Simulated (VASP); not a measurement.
Write the native input for VASP 6.6.1 that does the following.

```
Task                   : electric field gradients
Functional             : PBE
Potentials or basis    : VASP PAW PBE potentials, release 64 (Al, P)
Cutoff                 : 400 eV
k mesh                 : 12 × 12 × 12
Occupations            : fermi-dirac, width 0.03 eV
Spin                   : no spin polarisation
Dipole correction      : no
Further INCAR settings : ALGO = Normal; EDIFF = 1e-08; NBANDS = 11
```

The structure of AlP lies in POSCAR:

```
AlP
1.0
    0.0000000000      2.7255000000      2.7255000000
    2.7255000000      0.0000000000      2.7255000000
    2.7255000000      2.7255000000      0.0000000000
Al P
1 1
Direct
    0.0000000000      0.0000000000      0.0000000000
    0.7500000000      0.7500000000      0.7500000000
```

These files were run (other wordings do the same):

INCAR

```
ALGO     = Normal         # electronic algorithm
EDIFF    = 1E-8           # SCF threshold, eV
ENCUT    = 400            # plane-wave cutoff, eV
GGA      = PE             # functional
GGA_COMPAT= False        
ISIF     = 2              # what is computed and relaxed
ISMEAR   = -1             # smearing method
LASPH    = True           # aspherical terms in the spheres
LCHARG   = False          # write CHGCAR
LEFG     = True         
LREAL    = False          # projectors in reciprocal space
LWAVE    = False          # write WAVECAR
NBANDS   = 11             # bands
NELM     = 120            # most SCF steps
PREC     = Accurate       # precision mode
SIGMA    = 0.03           # smearing width, eV
```

KPOINTS

```
k-points
0
Gamma
  12 12 12
```

Potentials or basis: VASP PAW PBE potentials, release 64 (Al, P).

The run is started by

```bash
$ cat potpaw_PBE.64/Al/POTCAR potpaw_PBE.64/P/POTCAR > POTCAR
$ mpirun -np 1 vasp_std > vasp.out
```

It gave:

```json
{"Pressure": "2.6 GPa", "Band gap on the k mesh": "1.57 eV (least direct gap 3.35 eV)", "Largest electric field gradient by atom": "under 0.05 V/Å² on every atom"}
```

Wall time 48 s on 1 thread of Intel Xeon 8259CL (shared host), peak memory 0.16 GiB.
